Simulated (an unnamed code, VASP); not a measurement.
**WSe2: VASP beside the unnamed code**

INCAR

```
SYSTEM = WSe2
PREC = Accurate ; ENCUT = 400
EDIFF = 1E-8 ; ISMEAR = -1
SIGMA = 0.08 ; LREAL = .False.
LASPH = .True. ; NELM = 120
ALGO = Normal ; ISIF = 2
LWAVE = .False. ; LCHARG = .False.
GGA = PE ; LEFG = .True.
NBANDS = 35 ; GGA_COMPAT = .False.
```

The input KPOINTS:

```
regular mesh
0
Gamma
  11 11 3
  0 0 0
```

Contents of POSCAR:

```
WSe2
1.0
    3.2899984505     -0.0164499922     -0.0164499922
   -1.6592453364      2.8574472326     -0.0060211151
   -0.0648500000     -0.0648500000     12.9700000000
W Se
2 4
Direct
    0.3333333333      0.6666666667      0.2500000000
    0.6666666667      0.3333333333      0.7500000000
    0.3333333333      0.6666666667      0.6210000000
    0.6666666667      0.3333333333      0.1210000000
    0.3333333333      0.6666666667      0.8790000000
    0.6666666667      0.3333333333      0.3790000000
```

Input for the unnamed code:

```yaml
crystal:
  lattice:
    - [3.2899984505, -0.0164499922, -0.0164499922]
    - [-1.6592453364, 2.8574472326, -0.0060211151]
    - [-0.06485, -0.06485, 12.97]
  atoms:
    - { symbol: W, position: [0.3333333333, 0.6666666667, 0.25] }
    - { symbol: W, position: [0.6666666667, 0.3333333333, 0.75] }
    - { symbol: Se, position: [0.3333333333, 0.6666666667, 0.621] }
    - { symbol: Se, position: [0.6666666667, 0.3333333333, 0.121] }
    - { symbol: Se, position: [0.3333333333, 0.6666666667, 0.879] }
    - { symbol: Se, position: [0.6666666667, 0.3333333333, 0.379] }
kpoints:
  mp_grid: { grid: [11, 11, 3] }
scf:
  occupations: { method: fermi_dirac, width: 0.08 }
hamiltonian:
  xc: pbe
  pseudopotentials: { kind: paw }
output:
  forces: true
  stress: true
  eigenvalues: true
  efg: { contact_densities: true }
```

Change from the starting cell: equal xy, yz and zx shear strains of -1 %, PAW files.

Alike in both runs: task electric field gradients; functional PBE; k mesh 11 × 11 × 3; occupations fermi-dirac, width 0.08 eV; no spin polarisation.

|  | VASP | unnamed code |
| --- | --- | --- |
| version | VASP 6.6.1 | unnamed code |
| potentials or method | VASP PAW PBE potentials, release 64 (W_sv, Se) | PAW with the unnamed code's default frozen-core files, scalar-relativistic |
| plane-wave cutoff (eV) | 400 | 420 |
| valence electrons in the cell | 52 | 92 |

The unnamed code gave:

- pressure (GPa): 3.8
- traceless stress, the component that is largest in VASP (GPa): 1.36
- rms of the force components (eV/Å): 0.131
- size of Vzz on the site where it differs most (V/Å²): 173.0

Q: Estimate VASP's values.

A: Pressure (GPa): 4.1; traceless stress, the component that is largest in VASP (GPa): 1.37; rms of the force components (eV/Å): 0.147; size of Vzz on the site where it differs most (V/Å²): 155.1.

Atom by atom the forces differ by 0.023 eV/Å (rms over components). VASP's potentials hold 52 valence electrons a cell and the unnamed code's 92, so a difference there can come from the potentials and not from the codes.

Neither program's run includes spin-orbit coupling.

Run times:

|  | VASP | unnamed code |
| --- | --- | --- |
| wall time | not given | 23 s |
| run on | 1 core | 2 threads |
| processor | Intel Xeon 8259CL | Arm Neoverse V2 |
| launch command | `mpirun -np 1 vasp_std > vasp.out` | `dft run input.yaml --threads 2 --pin off --max-ram 6144MiB --backend cpu --events-out ev --progress --plain --runs-dir out` |

Each run was timed once on a shared host, so it is rough. A time includes anything else that the run computed. The unnamed code was a development build. These times show the scale of the cost.
